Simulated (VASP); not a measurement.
# Ti4CN4 in VASP: single point with PBEsol

Aim: the single point of Ti4CN4 with PBEsol.

Program: VASP 6.6.1. These are calculated values, not measurements. Logs are shortened: lines on timing, memory, paths and dates and some standing lists are left out, and cuts for length are marked.

### 1 The cell of the first run

The cell holds a slab with vacuum, 9 atoms: a = 2.973 Å, b = 2.973 Å, c = 27.495 Å, α = 90.00°, β = 90.00°, γ = 120.00°.

### 2 Single point, PBEsol

INCAR

```
ALGO = Normal
DIPOL = 0.5 0.5 0.487
EDIFF = 1E-6
ENCUT = 520
GGA = PS
IDIPOL = 3
ISIF = 2
ISMEAR = 0
LASPH = T
LCHARG = F
LDIPOL = T
LREAL = F
LWAVE = F
NBANDS = 46
NELM = 80
PREC = Accurate
SIGMA = 0.1
```

KPOINTS

```
k-points
0
Gamma
  12 12 1
```

POSCAR

```
Ti4CN4
1.0
    2.9726300472      0.0000000000      0.0000000000
   -1.4863150236      2.5743731369      0.0000000000
    0.0000000000      0.0000000000     27.4949979446
N Ti C
4 4 1
Direct
    0.3333333333      0.6666666667      0.3091471408
    0.0000000000      0.0000000000      0.3974229164
    0.6666666667      0.3333333333      0.4854147359
    0.3333333333      0.6666666667      0.5753533913
    0.6666666667      0.3333333333      0.3532850285
    0.3333333333      0.6666666667      0.4415608042
    0.0000000000      0.0000000000      0.5302006077
    0.6666666667      0.3333333333      0.6138598945
    0.6666666667      0.5833333333      0.6782757987
```

Potentials or basis: VASP PAW PBE potentials, release 64 (N, Ti_sv, C).

The run is started by

```
$ cat potpaw_PBE.64/N/POTCAR potpaw_PBE.64/Ti_sv/POTCAR potpaw_PBE.64/C/POTCAR > POTCAR
$ mpirun -np 1 vasp_std > vasp.out
```

OUTCAR:

```text
EDIFF = 1E-6
   ENCUT = 520
   GGA = PS
   ISIF = 2
   ISMEAR = 0
   LASPH = T
   LREAL = F
   NELM = 80
   PREC = Accurate

 ion  position               nearest neighbor table
   1  0.333  0.667  0.309-   5 2.10   5 2.10   5 2.10
   2  0.000  0.000  0.397-   6 2.10   6 2.10   6 2.10   5 2.10   5 2.10   5 2.10
   3  0.667  0.333  0.485-   6 2.10   6 2.10   6 2.10   7 2.11   7 2.11   7 2.11
   4  0.333  0.667  0.575-   8 2.02   8 2.02   8 2.02   7 2.12   7 2.12   7 2.12
   5  0.667  0.333  0.353-   1 2.10   1 2.10   1 2.10   2 2.10   2 2.10   2 2.10
   6  0.333  0.667  0.442-   3 2.10   3 2.10   3 2.10   2 2.10   2 2.10   2 2.10
   7  0.000  0.000  0.530-   3 2.11   3 2.11   3 2.11   4 2.12   4 2.12   4 2.12   8 2.87   8 2.87
                             8 2.87
   8  0.667  0.333  0.614-   9 1.92   4 2.02   4 2.02   4 2.02   7 2.87   7 2.87   7 2.87
   9  0.667  0.583  0.678-   8 1.92

  LATTYP: Found a hexagonal cell.
 ALAT       =     2.9726300472
 C/A-ratio  =     9.2493843862

  Lattice vectors:

 A1 = (   2.9726300472,   0.0000000000,   0.0000000000)
 A2 = (  -1.4863150236,   2.5743731369,   0.0000000000)
 A3 = (   0.0000000000,   0.0000000000,  27.4949979446)

Analysis of symmetry for initial positions (statically):
=====================================================================
 Subroutine PRICEL returns:
 Original cell was already a primitive cell.

 Routine SETGRP: Setting up the symmetry group for a
 hexagonal supercell.

 Subroutine GETGRP returns: Found  1 space group operations
 (whereof  1 operations were pure point group operations)
 out of a pool of 24 trial point group operations.

The static configuration has the point symmetry C_1 .

Analysis of symmetry for dynamics (positions and initial velocities):
=====================================================================
 Subroutine PRICEL returns:
 Original cell was already a primitive cell.

 Routine SETGRP: Setting up the symmetry group for a
 hexagonal supercell.

 Subroutine GETGRP returns: Found  1 space group operations
 (whereof  1 operations were pure point group operations)
 out of a pool of 24 trial point group operations.

The dynamic configuration has the point symmetry C_1 .

 Subroutine INISYM returns: Found  1 space group operations
 (whereof  1 operations are pure point group operations),
 and found     1 'primitive' translations

----------------------------------------------------------------------------------------

                                     Primitive cell

  volume of cell :     210.4098

  direct lattice vectors                    reciprocal lattice vectors
     2.972630047  0.000000000  0.000000000     0.336402440  0.194222039  0.000000000
[... 120 lines left out ...]
     AMIX_MAG =   1.60;   BMIX_MAG =  1.00
  volume/ion in A,a.u.               =      23.38       157.77
  Fermi-wavevector in a.u.,A,eV,Ry     =   1.145065  2.163860 17.839618  1.311175
  Thomas-Fermi vector in A             =   2.281755
   LORBIT       =      0    0 simple, 1 ext, 2 COOP (PROOUT), +10 PAW based schemes
   GGA     = PS    functional components
   LHFCALC =     F    Hartree Fock is set to
   AEXX    =    0.0000 exact exchange contribution
   IVDW    =     0    specifies the selected vdW correction
   LEPSILON=     F    determine dielectric tensor
   LRPA    =     F    only Hartree local field effects (RPA)
 non-spin polarized calculation
 Gauss-broadening in eV      SIGMA  =   0.10
  energy-cutoff  :      520.00
  volume of cell :      210.41
 maximum number of plane-waves:      5757
 NGX is ok and might be reduce to    24

 dipolmoment           0.000000      0.000000      0.255691 electrons x Angstroem

 number of electron      72.0000014 magnetization

 dipolmoment           0.000000      0.000000     -0.032406 electrons x Angstroem

 Free energy of the ion-electron system (eV)
  ---------------------------------------------------
  ext. energy  EPLUGINS =         0.00000000
  ---------------------------------------------------
  free energy    TOTEN  =       -83.91638077 eV

  energy without entropy =      -83.88712304  energy(sigma->0) =      -83.90175191

 E-fermi :  -0.5309     XC(G=0):  -5.9393

 val. band max:       -0.5316718102   @ k =   0.0833   0.0000   0.0000
 cond. band min:      -0.5246975502   @ k =   0.0000   0.0833   0.0000
 fundamental gap:      0.0069742600
 Fermi energy:        -0.5308785946

 k-point     1 :       0.0000    0.0000    0.0000
  band No.  band energies     occupation
      1     -58.0652      2.00000
      2     -57.9586      2.00000
      3     -56.9193      2.00000
      4     -56.8500      2.00000
      5     -34.7030      2.00000
      6     -34.3575      2.00000
[... 1165 lines left out ...]
     45       1.8480      0.00000
     46       2.1304      0.00000

 [... further k-points ...]

------------------------ aborting loop because EDIFF is reached ----------------------------------------

 vacuum level on the upper side and lower side of the slab       (xc-potential included)        -0.595         0.149

  FORCE on cell =-STRESS in cart. coord.  units (eV):
  Direction    XX          YY          ZZ          XY          YZ          ZX
  --------------------------------------------------------------------------------------
  -------------------------------------------------------------------------------------
  Total       -1.7975312     -1.0551296     -1.9155289     -0.0922409      2.6056157     -0.7334008
  in kB      -13.6874002     -8.0343422    -14.5859006     -0.7023732     19.8406041     -5.5845210
  external PRESSURE =     -12.1025476 kB  Pullay stress =       0.0000000 kB

 VOLUME and BASIS-vectors are now :
 -----------------------------------------------------------------------------
  energy-cutoff  :      520.00
  volume of cell :      210.41
      direct lattice vectors                 reciprocal lattice vectors
     2.972630047  0.000000000  0.000000000     0.336402440  0.194222039  0.000000000
    -1.486315024  2.574373137  0.000000000     0.000000000  0.388444078  0.000000000
     0.000000000  0.000000000 27.494997945     0.000000000  0.000000000  0.036370252

 POSITION                                       TOTAL-FORCE (eV/Angst)
 -----------------------------------------------------------------------------------
     -0.00000      1.71625      8.50000        -0.022510     -0.031360      4.400225
      0.00000      0.00000     10.92714        -0.017754     -0.011276      1.182700
      1.48632      0.85812     13.34648        -0.002787      0.073548      0.156390
     -0.00000      1.71625     15.81934        -0.102158     -0.360449     -0.935501
      1.48632      0.85812      9.71357         0.013989      0.025610     -5.750311
     -0.00000      1.71625     12.14071         0.016253     -0.043012      0.070488
      0.00000      0.00000     14.57786         0.008828     -0.102663     -0.307261
      1.48632      0.85812     16.87808         0.641481     -0.621846      1.150901
      1.11474      1.50172     18.64919        -0.535342      1.071447      0.032368
 -----------------------------------------------------------------------------------
    total drift:                               -0.000009      0.000009     -0.000652

  FREE ENERGIE OF THE ION-ELECTRON SYSTEM (eV)
  ---------------------------------------------------
  free  energy   TOTEN  =       -83.9163807717 eV

  energy  without entropy=      -83.8871230443  energy(sigma->0) =      -83.90175191

 vacuum level on the upper side and lower side of the slab         6.599         7.365
```

OSZICAR:

```text
N       E                     dE             d eps       ncg     rms          rms(c)
DAV:   1     0.100917703877E+04    0.10092E+04   -0.37679E+04  7344   0.163E+03
DAV:   2     0.695187705606E+02   -0.93966E+03   -0.91173E+03  7522   0.513E+02
DAV:   3    -0.868087024122E+02   -0.15633E+03   -0.15385E+03 10712   0.190E+02
[... 27 lines left out ...]
DAV:  31    -0.839163723130E+02   -0.65086E-05   -0.13420E-06  4936   0.472E-03    0.127E-03
DAV:  32    -0.839163760681E+02   -0.37551E-05   -0.53126E-07  4794   0.385E-03    0.977E-04
DAV:  33    -0.839163788678E+02   -0.27997E-05   -0.41193E-07  4728   0.244E-03    0.175E-03
DAV:  34    -0.839163801554E+02   -0.12876E-05   -0.26014E-07  4508   0.209E-03    0.689E-04
DAV:  35    -0.839163807717E+02   -0.61637E-06   -0.58337E-08  4208   0.123E-03
   1 F= -.83916381E+02 E0= -.83901752E+02  d E =-.292577E-01
```

stdout:

```text
POSCAR found type information on POSCAR N TiC
 POSCAR found :  3 types and       9 ions
 scaLAPACK will be used
 -----------------------------------------------------------------------------
|                                                                             |
|                                                                             |
|     You enforced a specific xc type in the INCAR file but a different       |
|     I HOPE YOU KNOW WHAT YOU ARE DOING!                                     |
|                                                                             |
 -----------------------------------------------------------------------------

 LDA part: xc-table for (Slater+PW92), standard interpolation
 POSCAR, INCAR and KPOINTS ok, starting setup
 FFT: planning ... GRIDC
 FFT: planning ... GRID_SOFT
 FFT: planning ... GRID
 WAVECAR not read
 entering main loop
```

Wall time 45 min (1 thread of Intel Xeon 8259CL, shared host); peak memory 0.7 GiB.

What came out:

```yaml
Free_energy: -83.9164 eV
Largest_force: 5.750 eV/Å
Band_gap_on_the_k_mesh: zero (bands 36 and 37 overlap by 0.07 eV)
```

Forces in eV/Å, atoms in the order of the input:
```
N   -0.023 -0.031  4.400
N   -0.018 -0.011  1.183
N   -0.003  0.074  0.156
N   -0.102 -0.360 -0.936
Ti   0.014  0.026 -5.750
Ti   0.016 -0.043  0.070
Ti   0.009 -0.103 -0.307
Ti   0.641 -0.622  1.151
C   -0.535  1.071  0.032
```

Levels at points of the mesh, in eV from the Fermi level:
| k point | band 33 | band 34 | band 35 | band 36 | band 37 | band 38 | band 39 | band 40 |
| --- | --- | --- | --- | --- | --- | --- | --- | --- |
| (0.00, 0.00, 0.00) | -0.49 | -0.47 | -0.08 | -0.05 | -0.01 | 0.61 | 0.67 | 0.93 |
| (0.50, 0.00, 0.00) | -2.02 | -1.22 | -0.42 | -0.12 | 0.28 | 0.92 | 1.90 | 1.94 |
| (0.00, 0.50, 0.00) | -2.01 | -1.19 | -0.42 | -0.19 | 0.05 | 0.99 | 1.68 | 1.95 |
| (0.50, 0.50, 0.00) | -2.01 | -1.22 | -0.42 | -0.24 | 0.08 | 0.97 | 1.75 | 1.94 |

Caveat: the PAW data sets were made with another functional, which shifts forces and pressure a little.
